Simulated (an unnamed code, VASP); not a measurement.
**ZnSe in VASP and in the unnamed code**

File INCAR:

```
SYSTEM = ZnSe
PREC = Accurate
ENCUT = 400
EDIFF = 1E-6
ISMEAR = 0
SIGMA = 0.02
LREAL = .False.
LASPH = .True.
NELM = 120
ALGO = Normal
ISIF = 2
LWAVE = .False.
LCHARG = .True.
LDIPOL = .True.
IDIPOL = 3
DIPOL = 0.5 0.5 0.500
GGA = PE
IVDW = 12
LELF = .True.
LVHAR = .True.
LVACPOTAV = .True.
NBANDS = 16
GGA_COMPAT = .False.
NELMDL = -8
```

File KPOINTS:

```
Automatic mesh
0
Gamma
  9 9 1
  0 0 0
```

The input POSCAR:

```
ZnSe
1.0
    4.2680000000      0.0000000000      0.0000000000
   -2.1340000000      3.6961964233      0.0000000000
    0.0000000000      0.0000000000     28.0000000000
Zn Se
1 1
Direct
    0.3333333333      0.6666666667      0.5153035714
    0.6666666667      0.3333333333      0.4846964286
```

Input for the unnamed code:

```yaml
crystal:
  lattice:
    - [4.268, 0.0, 0.0]
    - [-2.134, 3.6961964233, 0.0]
    - [0.0, 0.0, 28.0]
  atoms:
    - { symbol: Zn, position: [0.3333333333, 0.6666666667, 0.5153035714] }
    - { symbol: Se, position: [0.6666666667, 0.3333333333, 0.4846964286] }
  periodic: [true, true, false]
basis:
  ecutwfc: 420
kpoints:
  mp_grid: { grid: [9, 9, 1] }
hamiltonian:
  xc: pbe
  dispersion: d3bj
scf:
  occupations: { method: gaussian, width: 0.02 }
output:
  forces: true
  stress: true
  eigenvalues: true
```

Alike in both runs: task single point; functional PBE; dispersion D3(BJ); k mesh 9 × 9 × 1; occupations gaussian, width 0.02 eV; no spin polarisation.

|  | VASP | unnamed code |
| --- | --- | --- |
| version | VASP 6.6.1 | unnamed code |
| potentials or method | VASP PAW PBE potentials, release 64 (Zn, Se), cutoff 400 eV | scalar-relativistic, plane waves, PAW |
| valence electrons in the cell | 18 | 28 |

```tsv
	VASP	unnamed code	unnamed code less VASP
gap on the k mesh at the Fermi level (eV)	1.50	1.51	+0.006
least direct gap on the mesh (eV)	1.50	1.51	+0.006
rms of the force components (eV/Å)	0.805	0.807	+0.0021
```

Atom by atom the forces differ by 0.002 eV/Å (rms over components). VASP's potentials hold 18 valence electrons a cell and the unnamed code's 28, so a difference there can come from the potentials and not from the codes.

How long it took:

- unnamed code: 11 s of wall time on 1 thread of an Arm Neoverse V1, started by `dft run input.yaml --threads 1 --pin off --max-ram 3072MiB --backend cpu --events-out ev --progress --plain --runs-dir out`.

Each run was timed once on a shared host, so it is rough. A time includes anything else that the run computed. The unnamed code was a development build. These times show the scale of the cost.
